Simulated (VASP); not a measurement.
# CeO in VASP: notebook

CeO is run at these levels: PBE, PBEsol; tasks: single point.

Program: VASP 6.6.1. These are calculated values, not measurements. Logs are shortened: lines on timing, memory, paths and dates and some standing lists are left out, and cuts for length are marked.

### Step 1. The cell of the first run

Symmetry: Fm-3m, No. 225, cubic system. Conventional cell: a = 4.966 Å, b = 4.966 Å, c = 4.966 Å, α = 90.00°, β = 90.00°, γ = 90.00°. Ce (site symmetry m-3m) has 6 O at 2.48 Å within 3.3 Å. O (site symmetry m-3m) has 6 Ce at 2.48 Å within 3.3 Å.

### Step 2. Single point, PBE, collinear spin, ferromagnetic start

INCAR reads:

```
SYSTEM = CeO
PREC = Accurate
ENCUT = 520
EDIFF = 1E-6
ISMEAR = 0
SIGMA = 0.05
LREAL = .False.
LASPH = .True.
NELM = 150
ALGO = Normal
ISIF = 2
LWAVE = .False.
LCHARG = .False.
ISPIN = 2
MAGMOM = 1 0
LORBIT = 11
LMAXMIX = 6
GGA = PE
NBANDS = 20
```

KPOINTS reads:

```
regular mesh
0
Gamma
  13 13 13
  0 0 0
```

POSCAR reads:

```
CeO
1.0
    0.0000000000      2.4831414422      2.4831414422
    2.4831414422      0.0000000000      2.4831414422
    2.4831414422      2.4831414422      0.0000000000
Ce O
1 1
Direct
    0.0000000000      0.0000000000      0.0000000000
    0.5000000000      0.5000000000      0.5000000000
```

Potentials or basis: VASP PAW PBE potentials, release 64 (Ce, O).

Started as:

```console
$ cat potpaw_PBE.64/Ce/POTCAR potpaw_PBE.64/O/POTCAR > POTCAR
$ mpirun -np 1 vasp_std > vasp.out
```

OUTCAR:

```text
SYSTEM = CeO
   PREC = Accurate
   ENCUT = 520
   EDIFF = 1E-6
   ISMEAR = 0
   LREAL = .False.
   LASPH = .True.
   NELM = 150
   ISIF = 2
   ISPIN = 2
   LORBIT = 11
   GGA = PE

 ion  position               nearest neighbor table
   1  0.000  0.000  0.000-   2 2.48   2 2.48   2 2.48   2 2.48   2 2.48   2 2.48
   2  0.500  0.500  0.500-   1 2.48   1 2.48   1 2.48   1 2.48   1 2.48   1 2.48

  LATTYP: Found a face centered cubic cell.
 ALAT       =     4.9662828844

  Lattice vectors:

 A1 = (   0.0000000000,   2.4831414422,   2.4831414422)
 A2 = (   2.4831414422,   0.0000000000,   2.4831414422)
 A3 = (   2.4831414422,   2.4831414422,   0.0000000000)

Analysis of symmetry for initial positions (statically):
=====================================================================
 Subroutine PRICEL returns:
 Original cell was already a primitive cell.

 Routine SETGRP: Setting up the symmetry group for a
 face centered cubic supercell.

 Subroutine GETGRP returns: Found 48 space group operations
 (whereof 48 operations were pure point group operations)
 out of a pool of 48 trial point group operations.

The static configuration has the point symmetry O_h .

Analysis of symmetry for dynamics (positions and initial velocities):
=====================================================================
 Subroutine PRICEL returns:
 Original cell was already a primitive cell.

 Routine SETGRP: Setting up the symmetry group for a
 face centered cubic supercell.

 Subroutine GETGRP returns: Found 48 space group operations
 (whereof 48 operations were pure point group operations)
 out of a pool of 48 trial point group operations.

The dynamic configuration has the point symmetry O_h .

Analysis of structural, dynamic, and magnetic symmetry:
=====================================================================
 Subroutine PRICEL returns:
 Original cell was already a primitive cell.

 Routine SETGRP: Setting up the symmetry group for a
 face centered cubic supercell.

 Subroutine GETGRP returns: Found 48 space group operations
 (whereof 48 operations were pure point group operations)
 out of a pool of 48 trial point group operations.

The overall configuration has the point symmetry O_h .

 Subroutine INISYM returns: Found 48 space group operations
 (whereof 48 operations are pure point group operations),
 and found     1 'primitive' translations

----------------------------------------------------------------------------------------

                                     Primitive cell

  volume of cell :      30.6221

  direct lattice vectors                    reciprocal lattice vectors
     0.000000000  2.483141442  2.483141442    -0.201357841  0.201357841  0.201357841
     2.483141442  0.000000000  2.483141442     0.201357841 -0.201357841  0.201357841
     2.483141442  2.483141442  0.000000000     0.201357841  0.201357841 -0.201357841

  length of vectors
     3.511692305  3.511692305  3.511692305     0.348762011  0.348762011  0.348762011

  position of ions in fractional coordinates (direct lattice)
     0.000000000  0.000000000  0.000000000
     0.500000000  0.500000000  0.500000000

  ion indices of the primitive-cell ions
   primitive index   ion index
                 1           1
                 2           2

----------------------------------------------------------------------------------------

 KPOINTS: regular mesh

Automatic generation of k-mesh.
 Grid dimensions read from file:
 generate k-points for:   13   13   13

 Generating k-lattice:

  Cartesian coordinates                     Fractional coordinates (reciprocal lattice)
    -0.015489065  0.015489065  0.015489065     0.076923077  0.000000000  0.000000000
     0.015489065 -0.015489065  0.015489065     0.000000000  0.076923077  0.000000000
     0.015489065  0.015489065 -0.015489065     0.000000000  0.000000000  0.076923077

  Length of vectors
     0.026827847  0.026827847  0.026827847

  Shift w.r.t. Gamma in fractional coordinates (k-lattice)
     0.000000000  0.000000000  0.000000000

 Subroutine IBZKPT returns following result:
 ===========================================

 Found     84 irreducible k-points:

 Following reciprocal coordinates:
            Coordinates               Weight
  0.000000  0.000000  0.000000      1.000000
  0.076923  0.000000  0.000000      8.000000
  0.153846  0.000000  0.000000      8.000000
  0.230769  0.000000  0.000000      8.000000
  0.307692  0.000000  0.000000      8.000000
  0.384615  0.000000  0.000000      8.000000
[... 16 lines left out ...]
  0.384615  0.153846  0.000000     24.000000
  0.461538  0.153846  0.000000     24.000000
 [... further k-points ...]
   k-points           NKPTS =     84   k-points in BZ     NKDIM =     84   number of bands    NBANDS=     20
   number of dos      NEDOS =    301   number of ions     NIONS =      2
   total plane-waves  NPLWV =  21952
   dimension x,y,z NGX =    28 NGY =   28 NGZ =   28
   dimension x,y,z NGXF=    56 NGYF=   56 NGZF=   56
   ions per type =               1   1
   NGX,Y,Z   is equivalent  to a cutoff of  13.26, 13.26, 13.26 a.u.
   NGXF,Y,Z  is equivalent  to a cutoff of  26.51, 26.51, 26.51 a.u.
 SYSTEM =  CeO
   PREC   = accura    normal or accurate (medium, high low for compatibility)
   ISTART =      0    job   : 0-new  1-cont  2-samecut
   ICHARG =      2    charge: 1-file 2-atom 10-const
   ISPIN  =      2    spin polarized calculation?
   LNONCOLLINEAR =      F non collinear calculations
   LSORBIT =      F    spin-orbit coupling
   LASPH  =      T    aspherical Exc in radial PAW
   ENCUT  =  520.0 eV  38.22 Ry    6.18 a.u.   6.53  6.53  6.53*2*pi/ulx,y,z
   NELM   =    150;   NELMIN=  2; NELMDL= -5     # of ELM steps
   EDIFF  = 0.1E-05   stopping-criterion for ELM
   LREAL  =      F    real-space projection
   EDIFFG = 0.1E-04   stopping-criterion for IOM
   NSW    =      0    number of steps for IOM
   IBRION =     -1    ionic relax: 0-MD 1-quasi-New 2-CG
   NFREE  =      0    steps in history (QN), initial steepest desc. (CG)
   ISIF   =      2    stress and relaxation
   ISYM   =      2    0-nonsym 1-usesym 2-fastsym
   POTIM  = 0.5000    time-step for ionic-motion
   TEBEG  =    0.0;   TEEND  =   0.0 temperature during run
   PSTRESS=    0.0 pullay stress
   NELECT =      18.0000    total number of electrons
   NUPDOWN=      -1.0000    fix difference up-down
   EMIN   =  10.00;   EMAX   =-10.00  energy-range for DOS
   EFERMI =   0.00;   METHOD = LEGACY
   ISMEAR =     0;   SIGMA  =   0.05  broadening in eV -4-tet -1-fermi 0-gaus
   EFERMI_NEDOS =   21; number of points for ismear=-14 and -15
   IALGO  =     38    algorithm
   IMIX   =      4    mixing-type and parameters
     AMIX     =   0.40;   BMIX     =  1.00
     AMIX_MAG =   1.60;   BMIX_MAG =  1.00
  volume/ion in A,a.u.               =      15.31       103.32
  Fermi-wavevector in a.u.,A,eV,Ry     =   1.371369  2.591511 25.587823  1.880652
  Thomas-Fermi vector in A             =   2.497072
   LORBIT       =     11    0 simple, 1 ext, 2 COOP (PROOUT), +10 PAW based schemes
   GGA     = PE    functional components
   LHFCALC =     F    Hartree Fock is set to
   AEXX    =    0.0000 exact exchange contribution
   IVDW    =     0    specifies the selected vdW correction
   LEPSILON=     F    determine dielectric tensor
   LRPA    =     F    only Hartree local field effects (RPA)
 spin polarized calculation
 Gauss-broadening in eV      SIGMA  =   0.05
  energy-cutoff  :      520.00
  volume of cell :       30.62
 maximum number of plane-waves:       869
 NGX is ok and might be reduce to    28
   NGX = 13   NGY = 13   NGZ = 13

 number of electron      18.0000004 magnetization      -0.0209305

 number of electron      18.0000004 magnetization       0.0129841

 Free energy of the ion-electron system (eV)
  ---------------------------------------------------
  ext. energy  EPLUGINS =         0.00000000
  ---------------------------------------------------
  free energy    TOTEN  =       -16.65112773 eV

  energy without entropy =      -16.64733887  energy(sigma->0) =      -16.64923330

 E-fermi :  10.1487     XC(G=0): -11.8566

 val. band max:       10.1452136273   @ k =  -0.4615   0.1538   0.0769
 cond. band min:      10.1504264540   @ k =  -0.3077   0.3077   0.0769
 fundamental gap:      0.0052128266
 Fermi energy:        10.1486802207

 spin component 1

 k-point     1 :       0.0000    0.0000    0.0000
  band No.  band energies     occupation
      1     -24.8757      1.00000
      2      -9.2774      1.00000
      3      -6.6489      1.00000
      4      -6.6489      1.00000
      5      -6.6489      1.00000
      6       5.3639      1.00000
[... 12 lines left out ...]
     19      11.4042      0.00000
     20      13.7439      0.00000
[... 507 lines left out ...]
 k-point    24 :       0.4615    0.1538    0.0000
  band No.  band energies     occupation
      1     -24.4673      1.00000
      2     -11.0872      1.00000
      3      -7.1436      1.00000
      4      -6.9862      1.00000
      5      -6.0891      1.00000
      6       4.1389      1.00000
[... 12 lines left out ...]
     19      16.1885      0.00000
     20      17.7491      0.00000

 [... further k-points ...]

 spin component 2

 k-point     1 :       0.0000    0.0000    0.0000
  band No.  band energies     occupation
      1     -24.8702      1.00000
      2      -9.2780      1.00000
      3      -6.6442      1.00000
      4      -6.6442      1.00000
      5      -6.6442      1.00000
      6       5.3640      1.00000
[... 12 lines left out ...]
     19      11.4087      0.00000
     20      13.7469      0.00000
[... 507 lines left out ...]
 k-point    24 :       0.4615    0.1538    0.0000
  band No.  band energies     occupation
      1     -24.4616      1.00000
      2     -11.0862      1.00000
      3      -7.1390      1.00000
      4      -6.9815      1.00000
      5      -6.0864      1.00000
      6       4.1398      1.00000
[... 12 lines left out ...]
     19      16.1918      0.00000
     20      17.7523      0.00000

 [... further k-points ...]

------------------------ aborting loop because EDIFF is reached ----------------------------------------

  FORCE on cell =-STRESS in cart. coord.  units (eV):
  Direction    XX          YY          ZZ          XY          YZ          ZX
  --------------------------------------------------------------------------------------
  -------------------------------------------------------------------------------------
  Total        0.3113991      0.3113991      0.3113991      0.0000000      0.0000000     -0.0000000
  in kB       16.2927210     16.2927210     16.2927210      0.0000000      0.0000000     -0.0000000
  external PRESSURE =      16.2927210 kB  Pullay stress =       0.0000000 kB

 VOLUME and BASIS-vectors are now :
 -----------------------------------------------------------------------------
  energy-cutoff  :      520.00
  volume of cell :       30.62
      direct lattice vectors                 reciprocal lattice vectors
     0.000000000  2.483141442  2.483141442    -0.201357841  0.201357841  0.201357841
     2.483141442  0.000000000  2.483141442     0.201357841 -0.201357841  0.201357841
     2.483141442  2.483141442  0.000000000     0.201357841  0.201357841 -0.201357841

 POSITION                                       TOTAL-FORCE (eV/Angst)
 -----------------------------------------------------------------------------------
      0.00000      0.00000      0.00000         0.000000      0.000000     -0.000000
      2.48314      2.48314      2.48314        -0.000000     -0.000000      0.000000
 -----------------------------------------------------------------------------------
    total drift:                                0.000000      0.000000      0.000000

  FREE ENERGIE OF THE ION-ELECTRON SYSTEM (eV)
  ---------------------------------------------------
  free  energy   TOTEN  =       -16.6511277333 eV

  energy  without entropy=      -16.6473388692  energy(sigma->0) =      -16.64923330

 total charge

# of ion       s       p       d       f       tot
--------------------------------------------------
    1        2.019   5.724   0.974   1.111   9.828
    2        1.567   3.422   0.000   0.000   4.989
--------------------------------------------------
tot          3.587   9.146   0.974   1.111  14.818

 magnetization (x)

# of ion       s       p       d       f       tot
--------------------------------------------------
    1       -0.000   0.000   0.000   0.009   0.010
    2       -0.000  -0.000   0.000   0.000  -0.000
--------------------------------------------------
tot         -0.000  -0.000   0.000   0.009   0.009
```

Wall time 70 s (1 thread of AMD EPYC 9R45 (Zen 5), shared host); peak memory 0.22 GiB.

What came out:

```yaml
Free_energy: -16.6511 eV
Pressure: 1.6 GPa
Band_gap_on_the_k_mesh: zero (filled and empty bands overlap)
Net_moment: 0.01 μB per cell
Valence_electrons_inside_the_program's_atomic_spheres: Ce 9.83; O 4.99
```

Caveat: the magnetic or orbital state may not be the lowest; spin-orbit coupling is left out, which moves the levels of the heavy elements; semilocal functionals describe open f shells poorly, which spoils levels, moments and volumes. With open d or f shells a metallic result of PBE can be an artefact of self-interaction; +U or a hybrid may open a gap.

### Step 3. Single point, PBEsol, collinear spin, ferromagnetic start

INCAR reads:

```
SYSTEM = CeO
ALGO = Normal
EDIFF = 1E-7
ENCUT = 520
GGA = PS
ISIF = 2
ISMEAR = -1
ISPIN = 2
LASPH = .True.
LCHARG = .False.
LMAXMIX = 6
LORBIT = 11
LREAL = .False.
LWAVE = .False.
MAGMOM = 1 0
NBANDS = 20
NELM = 150
PREC = Accurate
SIGMA = 0.05
```

KPOINTS reads:

```
k-points
0
Gamma
  7 7 7
  0 0 0
```

POSCAR reads:

```
CeO
1.0
    0.0000000000      2.4831414422      2.4831414422
    2.4831414422      0.0000000000      2.4831414422
    2.4831414422      2.4831414422      0.0000000000
Ce O
1 1
Direct
   -0.0151690000     -0.0202840000      0.0221340000
    0.4958280000      0.5046940000      0.5062980000
```

Potentials or basis: VASP PAW PBE potentials, release 64 (Ce, O).

Started as:

```console
$ cat potpaw_PBE.64/Ce/POTCAR potpaw_PBE.64/O/POTCAR > POTCAR
$ mpirun -np 1 vasp_std > vasp.out
```

Wall time 2.7 min (1 thread of AMD EPYC 9R45 (Zen 5), shared host); peak memory 0.29 GiB.

It converged, with:

```
Free energy                                           : -17.6855 eV
Pressure                                              : -4.4 GPa
Largest force                                         : 0.618 eV/Å
Band gap on the k mesh                                : zero (filled and empty bands overlap)
Net moment                                            : 0.00 μB per cell
Valence electrons inside the program's atomic spheres : Ce 9.80; O 4.96
```

Forces in eV/Å, atoms in the order of the input:
```
Ce   0.150 -0.080  0.595
O   -0.150  0.080 -0.595
```

Stress tensor (GPa, compression positive):
```
-4.55  0.00 -0.02
 0.00 -4.58  0.01
-0.02  0.01 -4.04
```

Levels at points of the mesh, in eV from the Fermi level:
Spin up:
```tsv
k point	band 6	band 7	band 8	band 9	band 10	band 11	band 12	band 13
(0.00, 0.00, 0.00)	-4.84	-4.83	-4.82	-0.23	0.80	0.81	0.82	0.82
```
Spin down:
| k point | band 5 | band 6 | band 7 | band 8 | band 9 | band 10 | band 11 | band 12 | band 13 | band 14 |
| --- | --- | --- | --- | --- | --- | --- | --- | --- | --- | --- |
| (0.00, 0.00, 0.00) | -16.74 | -4.84 | -4.83 | -4.82 | -0.23 | 0.80 | 0.81 | 0.82 | 0.82 | 0.83 |

Caveat: the magnetic or orbital state may not be the lowest; the cell stands under tension; the PAW data sets were made with another functional, which shifts forces and pressure a little; spin-orbit coupling is left out, which moves the levels of the heavy elements; semilocal functionals describe open f shells poorly, which spoils levels, moments and volumes.
